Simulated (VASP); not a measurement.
A run of VASP 6.6.1 is set up as follows.

The input POSCAR:

```
Ta
1.0
   -1.6508328517      1.6508328517      1.6508328517
    1.6508328517     -1.6508328517      1.6508328517
    1.6508328517      1.6508328517     -1.6508328517
Ta
1
Direct
    0.0000000000      0.0000000000      0.0000000000
```

INCAR.step1

```
SYSTEM = Ta
PREC = Accurate
ENCUT = 550
ISMEAR = -1
SIGMA = 0.05
LREAL = .False.
LASPH = .True.
NELM = 120
NBANDS = 12
GGA = PE
ALGO = Normal
EDIFF = 1E-5
LWAVE = .True.
LCHARG = .False.
GGA_COMPAT = .False.
```

INCAR.step2

```
SYSTEM = Ta
PREC = Accurate
ENCUT = 550
EDIFF = 1E-6
ISMEAR = -1
SIGMA = 0.05
LREAL = .False.
LASPH = .True.
NELM = 120
ALGO = Normal
ISIF = 2
LWAVE = .False.
LCHARG = .False.
METAGGA = R2SCAN
LMIXTAU = .True.
NBANDS = 12
ISTART = 1
GGA_COMPAT = .False.
```

KPOINTS

```
regular mesh
0
Gamma
  9 9 9
  0 0 0
```

Potentials or basis: VASP PAW PBE potentials, release 64 (Ta_pv).

Run with:

```console
$ cat potpaw_PBE.64/Ta_pv/POTCAR > POTCAR
$ cp INCAR.step1 INCAR
$ mpirun -np 1 vasp_std > vasp.out
$ cp INCAR.step2 INCAR
$ mpirun -np 1 vasp_std > vasp.out
```

Problem. Predict the pressure.

Solution. 2.5 GPa.

Problem. Predict the band gap on the k mesh.

Solution. Zero (an odd number of electrons rules out a gap without spin polarisation).

Caveat: the PAW data sets were made with another functional, which shifts forces and pressure a little; spin-orbit coupling is left out, which moves the levels of the heavy elements.

Run time: the r2SCAN single point behind this took 44 s of wall time on one MPI rank of Intel Xeon (Emerald Rapids). The host was shared with other jobs, which can slow a run.
